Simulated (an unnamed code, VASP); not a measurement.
**ScSb2N3: VASP beside the unnamed code**

File INCAR:

```
SYSTEM = ScSb2N3
PREC = Accurate
ENCUT = 520
EDIFF = 1E-6
ISMEAR = 0
SIGMA = 0.1
LREAL = .FALSE.
LASPH = .TRUE.
NELM = 80
ALGO = Normal
ISIF = 2
LWAVE = .FALSE.
LCHARG = .FALSE.
GGA = PE
NBANDS = 27
```

KPOINTS

```
Automatic mesh
0
G
  3 3 6
  0 0 0
```

POSCAR

```
ScSb2N3
1.0
    5.7807339800      0.0000000000      0.0000000000
   -2.8903669900      5.0062624800      0.0000000000
    0.0000000000      0.0000000000      3.6973500900
Sc Sb N
1 2 3
Direct
    0.0000000000      0.0000000000      0.0000000000
    0.3333333300      0.6666666700      0.0000000000
    0.6666666700      0.3333333300      0.0000000000
    0.0000000000      0.5000000000      0.5000000000
    0.5000000000      0.5000000000      0.5000000000
    0.5000000000      0.0000000000      0.5000000000
```

Input for the unnamed code:

```yaml
crystal:
  lattice:
    - [5.78073398, 0.0, 0.0]
    - [-2.89036699, 5.00626248, 0.0]
    - [0.0, 0.0, 3.69735009]
  atoms:
    - { symbol: Sc, position: [0.0, 0.0, 0.0] }
    - { symbol: Sb, position: [0.33333333, 0.66666667, 0.0] }
    - { symbol: Sb, position: [0.66666667, 0.33333333, 0.0] }
    - { symbol: "N", position: [0.0, 0.5, 0.5] }
    - { symbol: "N", position: [0.5, 0.5, 0.5] }
    - { symbol: "N", position: [0.5, 0.0, 0.5] }
basis:
  ecutwfc: 420
kpoints:
  mp_grid: { grid: [3, 3, 6] }
hamiltonian:
  xc: pbe
scf:
  occupations: { method: gaussian, width: 0.1 }
  lower_state_search: "off"
output:
  forces: true
  stress: true
  eigenvalues: true
```

Change from the starting cell: species swapped into the CeSi2Ru3 type (P6/mmm, No. 191).

Alike in both runs: task single point; functional PBE; k mesh 3 × 3 × 6; occupations gaussian, width 0.1 eV; no spin polarisation.

|  | VASP | unnamed code |
| --- | --- | --- |
| version | VASP 6.6.1 | unnamed code |
| potentials or method | VASP PAW PBE potentials, release 64 (Sc_sv, Sb, N) | scalar-relativistic, plane waves, PAW |
| plane-wave cutoff (eV) | 520 | 420 |
| valence electrons in the cell | 36 | 56 |

```tsv
	VASP	unnamed code	unnamed code less VASP
gap on the k mesh at the Fermi level (eV)	none	none	-
pressure (GPa)	-12.3	-11.9	+0.34
traceless stress, the component that is largest in VASP (GPa)	-17.84	-17.73	+0.107
```

A gap of «none» marks a metal or a gap that the smearing closes. VASP's potentials hold 36 valence electrons a cell and the unnamed code's 56, so a difference there can come from the potentials and not from the codes.

The k mesh is coarse, so the values compare programs but aren't converged. Spin-orbit coupling is off throughout.

Time and hardware:

- unnamed code: 3.7 s of wall time on 1 thread of an Arm Neoverse V1, started by `dft run input.yaml --threads 1 --pin off --max-ram 2560MiB --backend cpu --events-out ev --progress --plain --runs-dir out`.

Each run was timed once on a host shared with other jobs, which can slow it. A run may also have computed things that aren't shown. The unnamed code was a development build.
